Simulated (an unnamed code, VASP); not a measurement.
# MgO: VASP beside the unnamed code

```
CELL_PARAMETERS angstrom
2.98199 0.00000 0.00000
-1.49100 2.58248 0.00000
0.00000 0.00000 10.07771
ATOMIC_POSITIONS crystal
Mg 0.66667 0.33333 0.87805
Mg 0.33333 0.66667 0.12195
Mg 0.33333 0.66667 0.37805
Mg 0.66667 0.33333 0.62195
O 0.00000 0.00000 0.00000
O 0.00000 0.00000 0.50000
O 0.66667 0.33333 0.25000
O 0.33333 0.66667 0.75000
```

Alike in both runs: task single point; functional r2SCAN; k mesh 12 × 12 × 4; occupations gaussian, width 0.02 eV; no spin polarisation.

|  | VASP | unnamed code |
| --- | --- | --- |
| version | VASP 6.6.1 | unnamed code |
| potentials or method | VASP PAW PBE potentials, release 64 (Mg, O) | scalar-relativistic, plane waves, PAW |
| plane-wave cutoff (eV) | 520 | 500 |
| valence electrons in the cell | 32 | 64 |

The unnamed code gave:

```
gap on the k mesh at the Fermi level (eV)                     : 5.02
least direct gap on the mesh (eV)                             : 5.02
pressure (GPa)                                                : -5.4
traceless stress, the component that is largest in VASP (GPa) : -0.26
rms of the force components (eV/Å)                            : 0.004
```

Problem. Estimate VASP's values.

Solution. gap on the k mesh at the Fermi level (eV): 5.00; least direct gap on the mesh (eV): 5.00; pressure (GPa): -6.5; traceless stress, the component that is largest in VASP (GPa): -0.30; rms of the force components (eV/Å): 0.004.

VASP's potentials were made for PBE, not for r2SCAN. Atom by atom the forces differ by 0.000 eV/Å (rms over components). VASP's potentials hold 32 valence electrons a cell and the unnamed code's 64, so a difference there can come from the potentials and not from the codes.

Run times:

|  | VASP | unnamed code |
| --- | --- | --- |
| wall time | not given | 34 s |
| run on | 1 core | 4 threads |
| processor | AMD EPYC 9R45 (Zen 5) | Arm Neoverse V1 |
| launch command | `mpirun -np 1 vasp_std > vasp.out` | `dft run input.yaml --threads 4 --pin off --max-ram 8192MiB --backend cpu --events-out ev --progress --plain --runs-dir out` |

Each run was timed once on a host shared with other jobs, which can slow it. A run may also have computed things that aren't shown. The unnamed code was a development build. These times show the scale of the cost.
